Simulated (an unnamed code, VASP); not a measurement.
## Two plane-wave programs on SnSeO

File INCAR:

```
SYSTEM = SnSeO
  PREC = Accurate
  ENCUT = 520
  EDIFF = 1E-6
  ISMEAR = -1
  SIGMA = 0.02
  LREAL = .False.
  LASPH = .True.
  NELM = 120
  ALGO = Normal
  ISIF = 2
  LWAVE = .False.
  LCHARG = .True.
  LDIPOL = .True.
  IDIPOL = 3
  DIPOL = 0.5 0.5 0.303
  GGA = PE
  LELF = .True.
  LVHAR = .True.
  LVACPOTAV = .True.
  NBANDS = 20
  GGA_COMPAT = .False.
  NELMDL = -8
```

File KPOINTS:

```
regular mesh
0
Gamma
  6 6 1
  0 0 0
```

File POSCAR:

```
SnSeO
1.0
    3.4132070511      0.0000000000      0.0000000000
   -1.7066035255      2.9559240146      0.0000000000
    0.0000000000      0.0000000000     29.7091691608
Sn O Se
1 1 1
Direct
    0.3333333333      0.6666666667      0.3123265743
    0.6666666667      0.3333333333      0.3466445678
    0.6666666667      0.3333333333      0.2498391937
```

Input for the unnamed code:

```yaml
crystal:
  lattice:
    - [3.4132070511, 0.0, 0.0]
    - [-1.7066035255, 2.9559240146, 0.0]
    - [0.0, 0.0, 29.7091691608]
  atoms:
    - { symbol: Sn, position: [0.3333333333, 0.6666666667, 0.3123265743] }
    - { symbol: O, position: [0.6666666667, 0.3333333333, 0.3466445678] }
    - { symbol: Se, position: [0.6666666667, 0.3333333333, 0.2498391937] }
  periodic: [true, true, false]
kpoints:
  mp_grid: { grid: [6, 6, 1] }
hamiltonian:
  xc: pbe
scf:
  occupations: { method: fermi_dirac, width: 0.02 }
  n_extra_bands: 4
  max_iter: 70
output:
  forces: true
  stress: true
  eigenvalues: true
basis:
  ecutrho_ratio: 8
```

Alike in both runs: task single point; functional PBE; k mesh 6 × 6 × 1; occupations fermi-dirac, width 0.02 eV; no spin polarisation.

```csv
,VASP,unnamed code
version,VASP 6.6.1,unnamed code
potentials or method,"VASP PAW PBE potentials, release 64 (Sn_d, O, Se)",plane waves
plane-wave cutoff (eV),520,420
valence electrons in the cell,26,36
```

VASP gave:

* rms of the force components (eV/Å): 0.235

Q: Estimate the unnamed code's values.

A: rms of the force components (eV/Å): 0.220.

Atom by atom the forces differ by 0.016 eV/Å (rms over components). VASP's potentials hold 26 valence electrons a cell and the unnamed code's 36, so a difference there can come from the potentials and not from the codes.

How long it took:

- unnamed code: 2.4 s of wall time on 4 threads of an Arm Neoverse V2, started by `dft run input.yaml --threads 4 --pin off --max-ram 4608MiB --backend cpu --events-out ev --progress --plain --runs-dir out`.

Each run was timed once on a shared host, so it is rough. A run may also have computed things that aren't shown. The unnamed code was a development build. These times show the scale of the cost.
